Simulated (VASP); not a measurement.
The system is TaBiO.

```
Ta Bi O
1.0
     5.93000    0.00000    0.00000
     0.00000    6.01000    0.00000
    -1.03230    0.00000    6.10332
Ta Bi O
4 4 4
Cartesian
  3.3860 5.7335 4.8033
  0.9955 2.7285 4.3517
  1.5117 0.2765 1.3000
  3.9022 3.2815 1.7517
  1.6293 4.4714 5.9690
  2.7523 1.4664 3.1859
  3.2684 1.5386 0.1343
  2.1454 4.5436 2.9174
  4.8743 4.0628 3.9977
  -0.4928 1.0578 5.1573
  0.0234 1.9472 2.1056
  5.3905 4.9522 0.9460
```

- Program: VASP 6.6.1
- Task: relaxation of cell and atoms
- Functional: PBE
- Potentials or basis: VASP PAW PBE potentials, release 64 (Ta_pv, Bi_d, O)
- Cutoff: 600 eV
- k mesh: 2 × 2 × 2
- Occupations: gaussian, width 0.15 eV
- Spin: no spin polarisation

At the start: pressure 38.3 GPa; volume 18.13 Å³/atom.

Problem. How do energy, volume and symmetry change on relaxing?

Solution. Over 23 steps the energy falls by 1946.6 meV/atom and the volume is 20.09 Å³/atom (+10.9 %); space group P2_1/c (No. 14, to 0.1 Å) before and after.

The path:
| step | energy change (eV) | largest force (eV/Å) | pressure (GPa) | volume (Å³) |
| --- | --- | --- | --- | --- |
| 1 | 0.0000 | 13.6569 | 38.28 | 217.52 |
| 2 | -6.0804 | 1.9148 | -21.09 | 380.93 |
| 3 | -14.8401 | 3.9532 | -13.40 | 287.53 |
| 4 | -14.9313 | 4.2799 | -12.02 | 282.36 |
| 5 | -14.9355 | 4.6056 | -10.62 | 277.74 |
| 6 | -20.6030 | 2.8447 | -1.50 | 241.19 |
| 7 | -21.1680 | 1.2833 | 7.82 | 226.15 |
| 8 | -21.1986 | 1.5494 | 5.84 | 228.69 |
| 9 | -22.2765 | 1.0083 | -0.13 | 240.23 |
| 10 | -22.3587 | 1.2639 | -1.82 | 245.32 |
| 11 | -22.7953 | 1.0190 | -0.44 | 241.37 |
| 12 | -22.8037 | 0.9771 | -0.02 | 240.76 |
| 13 | -23.0288 | 0.6221 | 0.15 | 239.99 |
| 14 | -23.1140 | 0.5064 | 0.51 | 239.28 |
| 15 | -23.2591 | 0.3137 | -0.57 | 241.02 |
| 16 | -23.2660 | 0.3625 | -0.80 | 241.44 |
| 17 | -23.3068 | 0.1720 | 1.37 | 238.31 |
| 18 | -23.3071 | 0.1708 | 1.18 | 238.56 |
| 19 | -23.3405 | 0.1437 | -0.05 | 241.59 |
| 20 | -23.3409 | 0.1462 | -0.20 | 241.98 |
| 21 | -23.3493 | 0.1198 | -0.12 | 241.67 |
| 22 | -23.3541 | 0.1101 | 0.02 | 241.20 |
| 23 | -23.3589 | 0.0674 | 0.10 | 241.14 |

Final structure:
```
CELL_PARAMETERS angstrom
6.03937 0.00000 -0.09695
0.00000 6.34316 0.00000
-1.16311 0.00000 6.31324
ATOMIC_POSITIONS crystal
Ta 0.84671 0.90928 0.84250
Ta 0.15329 0.40928 0.65750
Ta 0.15329 0.09072 0.15750
Ta 0.84671 0.59072 0.34250
Bi 0.42321 0.74058 0.96474
Bi 0.57679 0.24058 0.53526
Bi 0.57679 0.25942 0.03526
Bi 0.42321 0.75942 0.46474
O 0.95114 0.67499 0.67478
O 0.04886 0.17499 0.82522
O 0.04886 0.32501 0.32522
O 0.95114 0.82501 0.17478
```

Caveat: the k points lie up to 0.53 Å⁻¹ apart in the final cell; the relaxation stopped at a loose force limit of 0.08 eV/Å, so its end isn't a converged minimum.

Run time: the PBE cell relaxation behind this (12 atoms in its input) took 80 min (wall time) on one MPI rank of Intel Xeon 8259CL. Launch command: `mpirun -np 1 vasp_std > vasp.out`. The host was shared, so the time is rough.
